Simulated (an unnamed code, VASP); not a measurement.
**One calculation of TiTe2, two programs**

POSCAR

```
TiTe2
1.0
    3.7770000000      0.0000000000      0.0000000000
   -1.8885000000      3.2709779501      0.0000000000
    0.0000000000      0.0000000000      6.4980000000
Te Ti
2 1
Direct
    0.3333333333      0.6666666667      0.7372000000
    0.6666666667      0.3333333333      0.2628000000
    0.0000000000      0.0000000000      0.0000000000
```

INCAR.step1

```
PREC = Accurate
ENCUT = 520
ISMEAR = -1
SIGMA = 0.05
LREAL = F
LASPH = T
NELM = 80
NBANDS = 19
GGA = PE
ALGO = Normal
EDIFF = 1E-4
LWAVE = T
LCHARG = F
```

The input INCAR.step2:

```
PREC = Accurate
ENCUT = 520
EDIFF = 1E-6
ISMEAR = -1
SIGMA = 0.05
LREAL = F
LASPH = T
NELM = 80
ALGO = Normal
ISIF = 2
LWAVE = F
LCHARG = F
METAGGA = R2SCAN
LMIXTAU = T
NBANDS = 19
ISTART = 1
```

Contents of KPOINTS:

```
regular mesh
0
Gamma
  8 8 4
```

File input.yaml:

```yaml
crystal:
  lattice:
    - [3.777, 0.0, 0.0]
    - [-1.8885, 3.2709779501, 0.0]
    - [0.0, 0.0, 6.498]
  atoms:
    - { symbol: Te, position: [0.3333333333, 0.6666666667, 0.7372] }
    - { symbol: Te, position: [0.6666666667, 0.3333333333, 0.2628] }
    - { symbol: Ti, position: [0.0, 0.0, 0.0] }
hamiltonian:
  xc: r2scan
  pseudopotentials: { kind: paw }
kpoints:
  mp_grid: { grid: [8, 8, 4] }
  band_path:
    path:
      - [[0.0, 0.0, 0.0], [0.5, 0.0, 0.0], [0.3333333333, 0.3333333333, 0.0], [0.0, 0.0, 0.0], [0.0, 0.0, 0.5], [0.5, 0.0, 0.5], [0.3333333333, 0.3333333333, 0.5], [0.0, 0.0, 0.5]]
      - [[0.5, 0.0, 0.5], [0.5, 0.0, 0.0]]
      - [[0.3333333333, 0.3333333333, 0.0], [0.3333333333, 0.3333333333, 0.5]]
    npoints: 14
scf:
  occupations: { method: fermi_dirac, width: 0.05 }
  n_extra_bands: 7
output:
  forces: true
  stress: true
  eigenvalues: true
  fatbands: false
```

Alike in both runs: functional r2SCAN; k mesh 8 × 8 × 4; occupations fermi-dirac, width 0.05 eV; no spin polarisation.

|  | VASP | unnamed code |
| --- | --- | --- |
| version | VASP 6.6.1 | unnamed code |
| potentials or method | VASP PAW PBE potentials, release 64 (Te, Ti_sv) | unnamed-code PAW |
| plane-wave cutoff (eV) | 520 | 500 |
| valence electrons in the cell | 24 | 44 |
| task | single point | band structure |

VASP gave:

- gap on the k mesh at the Fermi level (eV): none
- pressure (GPa): 1.0
- traceless stress, the component that is largest in VASP (GPa): -0.47
- rms of the force components (eV/Å): 0.093

What did the unnamed code give for the same quantities?

gap on the k mesh at the Fermi level (eV): none; pressure (GPa): 0.9; traceless stress, the component that is largest in VASP (GPa): -0.44; rms of the force components (eV/Å): 0.102.

VASP's potentials were made for PBE, not for r2SCAN. Atom by atom the forces differ by 0.009 eV/Å (rms over components). A gap of «none» marks a metal or a gap that the smearing closes. The functional is the same, so the differences come from potentials, cutoffs and numerics. VASP's potentials hold 24 valence electrons a cell and the unnamed code's 44, so a difference there can come from the potentials and not from the codes.

Neither program's run includes spin-orbit coupling.

Time and hardware:

|  | VASP | unnamed code |
| --- | --- | --- |
| wall time | not given | 4.7 s |
| run on | 1 core | 2 threads |
| processor | AMD EPYC 9R45 (Zen 5) | Intel Xeon 6975P-C (Granite Rapids) |
| launch command | `mpirun -np 1 vasp_std > vasp.out` | `dft run input.yaml --threads 2 --pin off --max-ram 5632MiB --backend cpu --events-out ev --progress --plain --runs-dir out` |

Each run was timed once on a host shared with other jobs, which can slow it. A run may also have computed things that aren't shown. The unnamed code was a development build.
